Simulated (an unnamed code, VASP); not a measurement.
## Si2W in VASP and in the unnamed code

```xyz
3
Lattice="-1.6070 1.6070 3.9156 1.6070 -1.6070 3.9156 1.6070 1.6070 -3.9156" Properties=species:S:1:pos:R:3 pbc="T T T"
W     0.0000    0.0000    0.0000
Si    0.0000    0.0000    2.6244
Si    0.0000    0.0000    5.2068
```

Alike in both runs: functional LDA; k mesh 18 × 18 × 18; occupations gaussian, width 0.05 eV; no spin polarisation.

The unnamed code relaxed the structure, and its values are those at the end. VASP's run is a single point on that final structure, the one shown.

|  | VASP | unnamed code |
| --- | --- | --- |
| version | VASP 6.6.1 | unnamed code |
| potentials or method | VASP PAW LDA potentials, release 64 (W_sv, Si) | scalar-relativistic, plane waves, PAW |
| plane-wave cutoff (eV) | 500 | 420 |
| valence electrons in the cell | 22 | 22 |

The unnamed code gave:

| Property | Result |
| --- | --- |
| pressure (GPa) | -5.8 |
| rms of the force components (eV/Å) | 0.000 |

Problem. What did VASP give for the same quantities?

Solution. Pressure (GPa): -5.1; rms of the force components (eV/Å): 0.006.

LDA's correlation is that of Perdew and Zunger in VASP and of Perdew and Wang (1992) in the unnamed code. The unnamed code's warnings: stress scf threshold loose.

Spin-orbit coupling is off throughout.

Time and hardware:

- unnamed code: 14 s of wall time on 4 threads of an Intel Xeon Platinum 8259CL (Skylake/Cascade Lake), started by `dft run input.yaml --threads 4 --pin off --max-ram 12288MiB --backend cpu --events-out ev --progress --plain --runs-dir out`.

Each time is that of a single run on a shared host, so it is rough. The unnamed code's time covers its whole relaxation, of 3 steps. The unnamed code was a development build.
